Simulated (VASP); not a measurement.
# BaOs (Pm-3m) in VASP: notebook, part 2 of 2

VASP 6.6.1. The steps go on from the part before.

### Step 4. Single point, PBE (24.48 Å³/atom)

This run uses another cell than the first one, of 24.48 Å³/atom.

INCAR reads:

```
SYSTEM = BaOs
PREC = Accurate ; ENCUT = 600
EDIFF = 1E-6 ; ISMEAR = 0
SIGMA = 0.05 ; LREAL = .FALSE.
LASPH = .TRUE. ; NELM = 120
ALGO = Normal ; ISIF = 2
LWAVE = .FALSE. ; LCHARG = .TRUE.
GGA = PE ; LELF = .TRUE.
LVHAR = .TRUE. ; NBANDS = 16
GGA_COMPAT = .FALSE.
```

KPOINTS reads:

```
regular mesh
0
G
  8 8 8
  0 0 0
```

POSCAR reads:

```
BaOs
1.0
    3.6583269455      0.0000000000      0.0000000000
    0.0000000000      3.6583269455      0.0000000000
    0.0000000000      0.0000000000      3.6583269455
Ba Os
1 1
Direct
    0.0000000000      0.0000000000      0.0000000000
    0.5000000000      0.5000000000      0.5000000000
```

Potentials or basis: VASP PAW PBE potentials, release 64 (Ba_sv, Os).

Launch:

```console
> cat potpaw_PBE.64/Ba_sv/POTCAR potpaw_PBE.64/Os/POTCAR > POTCAR
> mpirun -np 1 vasp_std > vasp.out
```

OUTCAR:

```text
SYSTEM = BaOs
   PREC = Accurate
   ENCUT = 600
   EDIFF = 1E-6
   ISMEAR = 0
   LREAL = .FALSE.
   LASPH = .TRUE.
   NELM = 120
   ISIF = 2
   GGA = PE

 ion  position               nearest neighbor table
   1  0.000  0.000  0.000-   2 3.17   2 3.17   2 3.17   2 3.17   2 3.17   2 3.17   2 3.17   2 3.17

   2  0.500  0.500  0.500-   1 3.17   1 3.17   1 3.17   1 3.17   1 3.17   1 3.17   1 3.17   1 3.17

  LATTYP: Found a simple cubic cell.
 ALAT       =     3.6583269455

  Lattice vectors:

 A1 = (   3.6583269455,   0.0000000000,   0.0000000000)
 A2 = (   0.0000000000,   3.6583269455,   0.0000000000)
 A3 = (   0.0000000000,   0.0000000000,   3.6583269455)

Analysis of symmetry for initial positions (statically):
=====================================================================
 Subroutine PRICEL returns:
 Original cell was already a primitive cell.

 Routine SETGRP: Setting up the symmetry group for a
 simple cubic supercell.

 Subroutine GETGRP returns: Found 48 space group operations
 (whereof 48 operations were pure point group operations)
 out of a pool of 48 trial point group operations.

The static configuration has the point symmetry O_h .

Analysis of symmetry for dynamics (positions and initial velocities):
[... 161 lines left out ...]

 val. band max:        4.0990948119   @ k =   0.3750   0.0000   0.0000
 cond. band min:       4.1293073004   @ k =   0.3750   0.1250   0.0000
 fundamental gap:      0.0302124884
 Fermi energy:         4.1225937615

 k-point     1 :       0.0000    0.0000    0.0000
  band No.  band energies     occupation
      1     -22.3995      2.00000
      2      -7.0942      2.00000
      3      -7.0942      2.00000
      4      -7.0942      2.00000
      5      -0.0742      2.00000
      6       1.4610      2.00000
[... 433 lines left out ...]
      3      -8.1676      2.00000
      4      -7.0665      2.00000
      5       1.0807      2.00000
      6       2.6054      2.00000
[... 8 lines left out ...]
     15      12.3887      0.00000
     16      13.8481      0.00000

 [... further k-points ...]

------------------------ aborting loop because EDIFF is reached ----------------------------------------

  FORCE on cell =-STRESS in cart. coord.  units (eV):
  Direction    XX          YY          ZZ          XY          YZ          ZX
  --------------------------------------------------------------------------------------
  -------------------------------------------------------------------------------------
  Total        1.7193791      1.7193791      1.7193791     -0.0000000      0.0000000      0.0000000
  in kB       56.2645290     56.2645290     56.2645290     -0.0000000      0.0000000      0.0000000
  external PRESSURE =      56.2645290 kB  Pullay stress =       0.0000000 kB

 VOLUME and BASIS-vectors are now :
 -----------------------------------------------------------------------------
  energy-cutoff  :      600.00
  volume of cell :       48.96
      direct lattice vectors                 reciprocal lattice vectors
     3.658326945  0.000000000  0.000000000     0.273348997  0.000000000  0.000000000
     0.000000000  3.658326945  0.000000000     0.000000000  0.273348997  0.000000000
     0.000000000  0.000000000  3.658326945     0.000000000  0.000000000  0.273348997

 POSITION                                       TOTAL-FORCE (eV/Angst)
 -----------------------------------------------------------------------------------
      0.00000      0.00000      0.00000         0.000000      0.000000      0.000000
      1.82916      1.82916      1.82916         0.000000      0.000000      0.000000
 -----------------------------------------------------------------------------------
    total drift:                                0.000000      0.000000     -0.000000

  FREE ENERGIE OF THE ION-ELECTRON SYSTEM (eV)
  ---------------------------------------------------
  free  energy   TOTEN  =        -9.9274727317 eV

  energy  without entropy=       -9.9227080384  energy(sigma->0) =       -9.92509039
```

OSZICAR:

```text
N       E                     dE             d eps       ncg     rms          rms(c)
DAV:   1     0.110997115439E+03    0.11100E+03   -0.90120E+03  1120   0.116E+03
DAV:   2    -0.470191487081E+01   -0.11570E+03   -0.10465E+03  1336   0.262E+02
DAV:   3    -0.105314001239E+02   -0.58295E+01   -0.55641E+01  1648   0.521E+01
DAV:   4    -0.106256475663E+02   -0.94247E-01   -0.94174E-01  1272   0.663E+00
DAV:   5    -0.106291749836E+02   -0.35274E-02   -0.35273E-02  1744   0.985E-01    0.113E+01
DAV:   6    -0.101094837610E+02    0.51969E+00   -0.33825E+00  1624   0.113E+01    0.392E+00
DAV:   7    -0.994315167958E+01    0.16633E+00   -0.53280E-01  1440   0.517E+00    0.383E+00
DAV:   8    -0.992953652690E+01    0.13615E-01   -0.90831E-02  1528   0.204E+00    0.587E-01
DAV:   9    -0.992732709265E+01    0.22094E-02   -0.59386E-03  1344   0.666E-01    0.151E-01
DAV:  10    -0.992751943694E+01   -0.19234E-03   -0.11742E-03  1528   0.220E-01    0.105E-01
DAV:  11    -0.992747310982E+01    0.46327E-04   -0.11087E-04  1320   0.887E-02    0.134E-02
DAV:  12    -0.992747274047E+01    0.36936E-06   -0.11772E-05  1416   0.236E-02    0.549E-03
DAV:  13    -0.992747273167E+01    0.87923E-08   -0.21974E-07   664   0.404E-03
   1 F= -.99274727E+01 E0= -.99250904E+01  d E =-.476469E-02
```

stdout:

```text
POSCAR found type information on POSCAR BaOs
 POSCAR found :  2 types and       2 ions
 scaLAPACK will be used
 LDA part: xc-table for (Slater+PW92), standard interpolation
 POSCAR, INCAR and KPOINTS ok, starting setup
 FFT: planning ... GRIDC
 FFT: planning ... GRID_SOFT
 FFT: planning ... GRID
 WAVECAR not read
 entering main loop
```

It took 35 s on 1 thread of Intel Xeon 8481C, shared host; peak memory 0.19 GiB.

Results:

* Free energy: -9.9275 eV
* Pressure: 5.6 GPa
* Band gap on the k mesh: zero (bands 9 and 10 overlap by 1.26 eV)

Caveat: the cell stands under pressure; spin-orbit coupling is left out, which moves the levels of the heavy elements.

### Step 5. Summary

| cell | gap on the mesh (eV) | pressure (GPa) |
| --- | --- | --- |
| a = 3.917 Å, 2 atoms | none | -4.3 |
| a = 3.782 Å, 2 atoms | none | -0.5 |
| a = 3.658 Å, 2 atoms | none | 5.6 |

Alike in all rows: task single point; level PBE; potentials or basis VASP PAW PBE potentials, release 64 (Ba_sv, Os); no spin polarisation; k mesh 8 × 8 × 8; cutoff (eV) 600; smearing gaussian 0.05 eV.

Caveats: spin-orbit coupling is left out, which moves the levels of the heavy elements; the cell stands under tension (at least some runs); the cell stands under pressure (at least some runs).

Total energies depend on the potentials used, so only differences within one code and one set of settings carry meaning.

The gap in the log of VASP goes by the Fermi energy; the results here count the filled bands.